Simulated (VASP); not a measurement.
Input of a VASP 6.6.1 run:

Contents of INCAR:

```
SYSTEM = Na
PREC = Accurate ; ENCUT = 520
EDIFF = 1E-7 ; ISMEAR = -1
SIGMA = 0.05 ; LREAL = .False.
LASPH = .True. ; NELM = 80
ALGO = Normal ; ISIF = 2
LWAVE = .False. ; LCHARG = .True.
GGA = PE ; LELF = .True.
LVHAR = .True. ; NBANDS = 10
```

KPOINTS

```
regular mesh
0
Gamma
  12 12 12
  0 0 0
```

POSCAR

```
Na
1.0
   -2.0539750000      2.1175000000      2.1175000000
    2.1175000000     -2.0539750000      2.1175000000
    2.1175000000      2.1175000000     -2.0539750000
Na
1
Direct
    0.0000000000      0.0000000000      0.0000000000
```

Potentials or basis: VASP PAW PBE potentials, release 64 (Na_pv).

Run with:

```sh
$ cat potpaw_PBE.64/Na_pv/POTCAR > POTCAR
$ mpirun -np 1 vasp_std > vasp.out
```

Q: Estimate the pressure.

A: -0.2 GPa.

Q: What does it give for the band gap on the k mesh?

A: Zero (an odd number of electrons rules out a gap without spin polarisation).

Stress tensor (GPa, compression positive):
```
-0.19 -0.14 -0.14
-0.14 -0.19 -0.14
-0.14 -0.14 -0.19
```

Caveat: the cell differs from its parent crystal (equal xy, yz and zx shear strains of +3 %).

Timing: the PBE single point behind this needed 35 s of wall time on one MPI rank of Intel Xeon Platinum 8488C (Sapphire Rapids). The host was shared with other jobs.
